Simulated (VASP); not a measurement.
# AlP (F-43m) in VASP: settings compared

Aim: see how the results for AlP move with the level of theory and the settings. Levels: LDA, RPBE+D4, PBE. Tasks: vibrations by perturbation theory, phonons, G0W0 quasiparticle levels.

Everything below comes from runs of VASP 6.6.1. Logs are shortened: lines on timing, memory, paths and dates and some standing lists are left out, and cuts for length are marked.

### Step 1. The cell of the first run

It takes space group F-43m (No. 216, cubic). Conventional cell: a = 5.451 Å, b = 5.451 Å, c = 5.451 Å, α = 90.00°, β = 90.00°, γ = 90.00°. Within 3.1 Å of P (site symmetry -43m) lie 4 Al at 2.36 Å. Within 3.1 Å of Al (site symmetry -43m) lie 4 P at 2.36 Å.

### Step 2. Vibrations by perturbation theory, LDA

INCAR reads:

```
SYSTEM = AlP
PREC     = Accurate       ! precision mode
ENCUT    = 500            ! plane-wave cutoff, eV
EDIFF    = 1E-8           ! SCF threshold, eV
ISMEAR   = -5             ! smearing method
SIGMA    = 0.05           ! smearing width, eV
LREAL    = .False.        ! projectors in reciprocal space
LASPH    = .True.         ! aspherical terms in the spheres
NELM     = 120            ! most SCF steps
ALGO     = Normal         ! electronic algorithm
ISIF     = 2              ! what is computed and relaxed
LWAVE    = .False.        ! write WAVECAR
LCHARG   = .False.        ! write CHGCAR
GGA      = CA             ! functional
NBANDS   = 11             ! bands
IBRION   = 8              ! ionic algorithm
NSW      = 1              ! ionic steps
GGA_COMPAT= .False.
```

KPOINTS reads:

```
regular mesh
0
Gamma
  6 6 6
  0 0 0
```

POSCAR reads:

```
AlP
1.0
    0.0000000000      2.7255000000      2.7255000000
    2.7255000000      0.0000000000      2.7255000000
    2.7255000000      2.7255000000      0.0000000000
P Al
1 1
Direct
    0.7500000000      0.7500000000      0.7500000000
    0.0000000000      0.0000000000      0.0000000000
```

Potentials or basis: VASP PAW LDA potentials, release 64 (P, Al).

Launch:

```
> cat potpaw_LDA.64/P/POTCAR potpaw_LDA.64/Al/POTCAR > POTCAR
> mpirun -np 1 vasp_std > vasp.out
```

OUTCAR:

```text
SYSTEM = AlP
   PREC = Accurate
   ENCUT = 500
   EDIFF = 1E-8
   ISMEAR = -5
   LREAL = .False.
   LASPH = .True.
   NELM = 120
   ISIF = 2
   GGA = CA
   IBRION = 8
   NSW = 1

 ion  position               nearest neighbor table
   1  0.750  0.750  0.750-   2 2.36   2 2.36   2 2.36   2 2.36
   2  0.000  0.000  0.000-   1 2.36   1 2.36   1 2.36   1 2.36

  LATTYP: Found a face centered cubic cell.
 ALAT       =     5.4510000000

  Lattice vectors:

 A1 = (   0.0000000000,   2.7255000000,   2.7255000000)
 A2 = (   2.7255000000,   0.0000000000,   2.7255000000)
 A3 = (   2.7255000000,   2.7255000000,   0.0000000000)

Analysis of symmetry for initial positions (statically):
=====================================================================
 Subroutine PRICEL returns:
 Original cell was already a primitive cell.

 Routine SETGRP: Setting up the symmetry group for a
 face centered cubic supercell.

 Subroutine GETGRP returns: Found 24 space group operations
 (whereof 24 operations were pure point group operations)
 out of a pool of 48 trial point group operations.

The static configuration has the point symmetry T_d .

Analysis of symmetry for dynamics (positions and initial velocities):
=====================================================================
 Subroutine PRICEL returns:
 Original cell was already a primitive cell.

 Routine SETGRP: Setting up the symmetry group for a
 face centered cubic supercell.

 Subroutine GETGRP returns: Found 24 space group operations
 (whereof 24 operations were pure point group operations)
 out of a pool of 48 trial point group operations.

The dynamic configuration has the point symmetry T_d .

 Subroutine INISYM returns: Found 24 space group operations
 (whereof 24 operations are pure point group operations),
 and found     1 'primitive' translations

----------------------------------------------------------------------------------------

                                     Primitive cell

  volume of cell :      40.4919

  direct lattice vectors                    reciprocal lattice vectors
     0.000000000  2.725500000  2.725500000    -0.183452578  0.183452578  0.183452578
     2.725500000  0.000000000  2.725500000     0.183452578 -0.183452578  0.183452578
     2.725500000  2.725500000  0.000000000     0.183452578  0.183452578 -0.183452578

  length of vectors
     3.854439064  3.854439064  3.854439064     0.317749185  0.317749185  0.317749185

  position of ions in fractional coordinates (direct lattice)
     0.750000000  0.750000000  0.750000000
     0.000000000  0.000000000  0.000000000

  ion indices of the primitive-cell ions
   primitive index   ion index
                 1           1
                 2           2

----------------------------------------------------------------------------------------

 KPOINTS: regular mesh

Automatic generation of k-mesh.
 Grid dimensions read from file:
 generate k-points for:    6    6    6

 Generating k-lattice:

  Cartesian coordinates                     Fractional coordinates (reciprocal lattice)
    -0.030575430  0.030575430  0.030575430     0.166666667  0.000000000  0.000000000
     0.030575430 -0.030575430  0.030575430     0.000000000  0.166666667  0.000000000
     0.030575430  0.030575430 -0.030575430     0.000000000  0.000000000  0.166666667

  Length of vectors
     0.052958198  0.052958198  0.052958198

  Shift w.r.t. Gamma in fractional coordinates (k-lattice)
     0.000000000  0.000000000  0.000000000

[... 72 lines left out ...]
   LEPSILON=     F    determine dielectric tensor
   LRPA    =     F    only Hartree local field effects (RPA)
 non-spin polarized calculation
 Fermi weights with tetrahedron method with Bloechl corrections
  energy-cutoff  :      500.00
  volume of cell :       40.49
 maximum number of plane-waves:      1056
   NGX = 13   NGY = 13   NGZ = 13

--------------------------------------- Ionic step        1  -------------------------------------------

 number of electron       8.0000000 magnetization

 Free energy of the ion-electron system (eV)
  ---------------------------------------------------
  ext. energy  EPLUGINS =         0.00000000
  ---------------------------------------------------
  free energy    TOTEN  =       -11.40286687 eV

  energy without entropy =      -11.40286687  energy(sigma->0) =      -11.40286687

 E-fermi :   4.5418     XC(G=0):  -9.4666

 val. band max:        4.5010049205   @ k =   0.0000   0.0000   0.0000
 cond. band min:       5.9287647962   @ k =   0.5000   0.5000   0.0000
 fundamental gap:      1.4277598757
 Fermi energy:         4.5418089775

 k-point     1 :       0.0000    0.0000    0.0000
  band No.  band energies     occupation
      1      -7.0338      2.00000
      2       4.5010      2.00000
      3       4.5010      2.00000
      4       4.5010      2.00000
      5       7.6601      0.00000
      6       8.9767      0.00000
      7       8.9767      0.00000
      8       8.9767      0.00000
      9      13.3164      0.00000
     10      13.3164      0.00000
     11      14.5138      0.00000
[... 198 lines left out ...]
  band No.  band energies     occupation
      1      -4.6080      2.00000
      2      -0.5991      2.00000
      3       1.5375      2.00000
      4       1.7798      2.00000
      5       7.7000      0.00000
      6       8.7017      0.00000
      7      12.0520      0.00000
      8      12.4138      0.00000
      9      15.6052      0.00000
     10      16.4326      0.00000
     11      17.6463      0.00000

------------------------ aborting loop because EDIFF is reached ----------------------------------------

  FORCE on cell =-STRESS in cart. coord.  units (eV):
  Direction    XX          YY          ZZ          XY          YZ          ZX
  --------------------------------------------------------------------------------------
  -------------------------------------------------------------------------------------
  Total       -0.1890181     -0.1890181     -0.1890181     -0.0000000     -0.0000000      0.0000000
  in kB       -7.4790335     -7.4790335     -7.4790335     -0.0000000     -0.0000000      0.0000000
  external PRESSURE =      -7.4790335 kB  Pullay stress =       0.0000000 kB

 VOLUME and BASIS-vectors are now :
 -----------------------------------------------------------------------------
  energy-cutoff  :      500.00
  volume of cell :       40.49
      direct lattice vectors                 reciprocal lattice vectors
     0.000000000  2.725500000  2.725500000    -0.183452578  0.183452578  0.183452578
     2.725500000  0.000000000  2.725500000     0.183452578 -0.183452578  0.183452578
     2.725500000  2.725500000  0.000000000     0.183452578  0.183452578 -0.183452578

 POSITION                                       TOTAL-FORCE (eV/Angst)
 -----------------------------------------------------------------------------------
      4.08825      4.08825      4.08825        -0.000000      0.000000      0.000000
      0.00000      0.00000      0.00000         0.000000     -0.000000     -0.000000
 -----------------------------------------------------------------------------------
    total drift:                                0.000000      0.000000     -0.000000

  FREE ENERGIE OF THE ION-ELECTRON SYSTEM (eV)
  ---------------------------------------------------
  free  energy   TOTEN  =       -11.4028668743 eV

  energy  without entropy=      -11.4028668743  energy(sigma->0) =      -11.40286687

[... ionic steps 2 to 3 ...]

--------------------------------------- Ionic step        4  -------------------------------------------

------------------------ aborting loop because EDIFF is reached ----------------------------------------

[... ionic steps 5 to 6 ...]

--------------------------------------- Ionic step        7  -------------------------------------------

 Free energy of the ion-electron system (eV)
  ---------------------------------------------------
  ---------------------------------------------------
  free energy    TOTEN  =        -0.00583513 eV

  energy without entropy =       -0.00583513

------------------------ aborting loop because EDIFF is reached ----------------------------------------

 INTERNAL STRAIN TENSOR  FOR ION    2  DIRECTION 1   (eV/Angst):
 -----------------------------------------------------------------------------
     0.00907  0.00000  0.00000
     0.00000 -0.00446 -7.94702
     0.00000 -7.94702 -0.00446

 INTERNAL STRAIN TENSOR FOR ION    2 for displacements in x,y,z  (eV/Angst):
          X           Y           Z          XY          YZ          ZX
  --------------------------------------------------------------------------------
  x     0.00000     0.00000     0.00000     0.00000    -7.94702     0.00000
  y     0.00000     0.00000     0.00000     0.00000     0.00000    -7.94702
  z     0.00000     0.00000     0.00000    -7.94702     0.00000     0.00000

 SECOND DERIVATIVES (NOT SYMMETRIZED)
 ------------------------------------
               1X          1Y          1Z          2X          2Y          2Z
  1X   -10.073793    0.000000    0.000000   10.073793    0.000000    0.000000
  1Y     0.000000  -10.073793    0.000000    0.000000   10.073793    0.000000
  1Z     0.000000    0.000000  -10.073793    0.000000    0.000000   10.073793
  2X    10.073927    0.000000    0.000000  -10.073927    0.000000    0.000000
  2Y     0.000000   10.073927    0.000000    0.000000  -10.073927    0.000000
  2Z     0.000000    0.000000   10.073927    0.000000    0.000000  -10.073927

 Eigenvectors and eigenvalues of the dynamical matrix
 ----------------------------------------------------

   1 f  =   13.066720 THz    82.100621 2PiTHz  435.858851 cm-1    54.039586 meV
             X         Y         Z           dx          dy          dz
      4.088250  4.088250  4.088250     0.000000    0.682310    0.000000
      0.000000  0.000000  0.000000     0.000000   -0.731063    0.000000
[... 21 lines left out ...]
   6 f/i=    0.000043 THz     0.000273 2PiTHz    0.001450 cm-1     0.000180 meV
             X         Y         Z           dx          dy          dz
      4.088250  4.088250  4.088250     0.000000    0.000000    0.731063
      0.000000  0.000000  0.000000     0.000000    0.000000    0.682310

--------------------------------------------------------------------------------------------------------

 ELASTIC MODULI CONTR FROM IONIC RELAXATION (kBar)
 Direction    XX          YY          ZZ          XY          YZ          ZX
 --------------------------------------------------------------------------------
 XX           0.0000      0.0000      0.0000      0.0000      0.0000      0.0000
 YY           0.0000      0.0000      0.0000      0.0000      0.0000      0.0000
 ZZ           0.0000      0.0000      0.0000      0.0000      0.0000      0.0000
 XY           0.0000      0.0000      0.0000   -251.1002      0.0000      0.0000
 YZ           0.0000      0.0000      0.0000      0.0000   -251.1002      0.0000
 ZX           0.0000      0.0000      0.0000      0.0000      0.0000   -251.1002
 --------------------------------------------------------------------------------
```

Wall time 31 s (1 thread of Intel Xeon Platinum 8488C (Sapphire Rapids), shared host); peak memory 0.18 GiB.

Results:

```yaml
Highest_phonon_frequency_at_Γ_LO-TO_splitting_left_out: 436 cm⁻¹
```

Phonon frequencies in cm⁻¹ (negative: imaginary):
| q point | frequencies |
| --- | --- |
| (0.000, 0.000, 0.000) | 0 0 0 436 436 436 |

(Part 1 of 3 ends here.)
